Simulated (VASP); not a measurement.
**TaN: single point with LDA**

The system is TaN.

```
Ta N
1.0
     2.93800    0.00000    0.00000
    -1.46900    2.54438    0.00000
     0.00000    0.00000    2.88300
Ta N
1 1
Direct
  0.33333 0.66667 0.50000
  0.00000 0.00000 0.00000
```

```json
{
  "Program": "VASP 6.6.1",
  "Task": "single point",
  "Functional": "LDA",
  "Potentials or basis": "VASP PAW LDA potentials, release 64 (Ta_sv_GW, N)",
  "Cutoff": "700 eV",
  "k mesh": "3 × 3 × 3",
  "Occupations": "fermi-dirac, width 0.1 eV",
  "Spin": "no spin polarisation"
}
```

- Pressure: -7.0 GPa
- Band gap on the k mesh: zero (filled and empty bands touch)

Stress tensor (GPa, compression positive):
```
 -4.70   0.00   0.00
  0.00  -4.70   0.00
  0.00   0.00 -11.51
```

Levels at points of the mesh, in eV from the Fermi level:
```csv
k point,band 6,band 7,band 8,band 9,band 10,band 11,band 12,band 13
"(0.00, 0.00, 0.00)",-4.78,-4.78,-4.51,-3.12,2.07,3.34,3.34,3.65
```

Run time: 5.6 s on 1 thread of Intel(R) Xeon(R) Platinum 8259CL CPU @ 2.50GHz (Skylake/Cascade Lake), with other jobs on the host, peak memory 0.15 GiB.

Caveat: the k points lie up to 0.82 Å⁻¹ apart, too coarse for converged energies, forces and pressures; spin-orbit coupling is left out, which moves the levels of the heavy elements.
